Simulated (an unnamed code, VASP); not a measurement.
This is a calculation of GaF for VASP 6.6.1.

Contents of INCAR:

```
  ALGO = Normal
  EDIFF = 1E-6
  ENCUT = 600
  GGA = PE
  GGA_COMPAT = F
  ISIF = 2
  ISMEAR = -1
  LASPH = T
  LCHARG = F
  LREAL = F
  LWAVE = F
  NBANDS = 17
  NELM = 120
  PREC = Accurate
  SIGMA = 0.05
```

File KPOINTS:

```
k-points
0
Gamma
  9 9 7
```

File POSCAR:

```
GaF
1.0
    2.9256549196      0.0000000000      0.0000000000
    0.0000000000      2.9256549196      0.0000000000
    0.0000000000      0.0000000000      3.9676648479
Ga F
1 1
Direct
    0.0000000000      0.0000000000      0.0000000000
    0.5000000000      0.5000000000      0.5000000000
```

Potentials or basis: VASP PAW PBE potentials, release 64 (Ga_d, F).

Launch:

```bash
$ cat potpaw_PBE.64/Ga_d/POTCAR potpaw_PBE.64/F/POTCAR > POTCAR
$ mpirun -np 1 vasp_std > vasp.out
```

Task: Translate it to the unnamed code. Potentials there: all-electron LAPW, scalar-relativistic.

Result: As run (the cutoff follows the program's own potentials):

Contents of input.yaml:

```yaml
crystal:
  lattice:
    - [2.9256549196, 0.0, 0.0]
    - [0.0, 2.9256549196, 0.0]
    - [0.0, 0.0, 3.9676648479]
  atoms:
    - { symbol: Ga, position: [0.0, 0.0, 0.0] }
    - { symbol: F, position: [0.5, 0.5, 0.5] }
kpoints:
  mp_grid: { grid: [9, 9, 7] }
scf:
  occupations: { method: fermi_dirac, width: 0.05 }
hamiltonian:
  xc: pbe
  pseudopotentials: { kind: all_electron, lapw: { basis_error: 0.0005 } }
output:
  forces: true
  stress: true
  eigenvalues: true
```

Potentials or basis: all-electron LAPW, scalar-relativistic.

Command:

```console
$ dft run input.yaml --threads 1 --pin off --max-ram 3072MiB --backend cpu --events-out ev --progress --plain --runs-dir out
```

Both were run:

|  | VASP | unnamed code | unnamed code less VASP |
| --- | --- | --- | --- |
| gap on the k mesh at the Fermi level (eV) | 0.46 | 0.46 | -0.001 |
| least direct gap on the mesh (eV) | 1.53 | 1.53 | +0.001 |
| pressure (GPa) | -5.0 | -4.8 | +0.21 |
| traceless stress, the component that is largest in VASP (GPa) | -10.31 | -10.29 | +0.018 |

The unnamed code ran all-electron here, and VASP with PAW potentials.

How long it took:

|  | VASP | unnamed code |
| --- | --- | --- |
| wall time | not given | 25 s |
| run on | 1 core | 1 thread |
| processor | Intel Xeon 8259CL | Intel Xeon at 2.5 GHz (Skylake/Cascade Lake) |
| launch command | `mpirun -np 1 vasp_std > vasp.out` | `dft run input.yaml --threads 1 --pin off --max-ram 3072MiB --backend cpu --events-out ev --progress --plain --runs-dir out` |

Each run was timed once on a shared host, so it is rough. A time includes anything else that the run computed. The unnamed code was a development build. These times show the scale of the cost.
